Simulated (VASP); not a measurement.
**SiNi: single point with PBE**

The system is SiNi.

```
Si Ni
1.0
     5.06750    0.00000    0.00000
     0.00000    3.26996    0.00000
     0.00000    0.00000    5.49048
Si Ni
4 4
Direct
  0.32379 0.75000 0.08376
  0.17621 0.25000 0.58376
  0.82379 0.75000 0.41624
  0.67621 0.25000 0.91624
  0.01049 0.25000 0.18530
  0.48951 0.75000 0.68530
  0.51049 0.25000 0.31470
  0.98951 0.75000 0.81470
```

```
Program             : VASP 6.6.1
Task                : single point
Functional          : PBE
Potentials or basis : VASP PAW PBE potentials, release 64 (Si, Ni)
Cutoff              : 520 eV
k mesh              : 9 × 14 × 9
Occupations         : fermi-dirac, width 0.05 eV
Spin                : collinear spin, ferromagnetic start
Starting moments    : [0.0, 0.0, 0.0, 0.0, 1.5, 1.5, 1.5, 1.5] μB
```

```json
{
  "Pressure": "14.3 GPa",
  "Largest force": "0.015 eV/Å",
  "Band gap on the k mesh": "zero (filled and empty bands overlap)",
  "Net moment": "0.00 μB per cell",
  "Valence electrons inside the program's atomic spheres": "Si 1.65; Ni 9.72"
}
```

Forces on the atoms (eV/Å):
```
Si  -0.006  0.000  0.008
Si   0.006  0.000  0.008
Si  -0.006  0.000 -0.008
Si   0.006  0.000 -0.008
Ni   0.014  0.000 -0.005
Ni  -0.014  0.000 -0.005
Ni   0.014  0.000  0.005
Ni  -0.014  0.000  0.005
```

Stress tensor (GPa, compression positive):
```
14.81  0.00  0.00
 0.00 14.74  0.00
 0.00  0.00 13.31
```

Levels at points of the mesh, in eV from the Fermi level:
Spin up:
| k point | band 26 | band 27 | band 28 | band 29 | band 30 | band 31 |
| --- | --- | --- | --- | --- | --- | --- |
| (0.00, 0.00, 0.00) | -1.26 | -1.09 | -1.05 | 0.53 | 1.36 | 3.42 |
| (0.00, 0.50, 0.00) | -2.04 | -1.53 | -1.53 | -0.67 | -0.67 | 2.09 |
Spin down:
| k point | band 24 | band 25 | band 26 | band 27 | band 28 | band 29 | band 30 | band 31 | band 32 | band 33 |
| --- | --- | --- | --- | --- | --- | --- | --- | --- | --- | --- |
| (0.00, 0.00, 0.00) | -2.14 | -1.94 | -1.26 | -1.09 | -1.05 | 0.53 | 1.36 | 3.42 | 4.24 | 4.31 |
| (0.00, 0.50, 0.00) | -2.28 | -2.04 | -2.04 | -1.53 | -1.53 | -0.67 | -0.67 | 2.09 | 2.09 | 2.74 |

Run time: 6.9 min on 4 MPI ranks on Intel(R) Xeon(R) Platinum 8259CL CPU @ 2.50GHz (Skylake/Cascade Lake), on a shared host, peak memory 0.97 GiB a rank.

Caveat: the cell stands under pressure; the moments typed at the start vanished in this run.
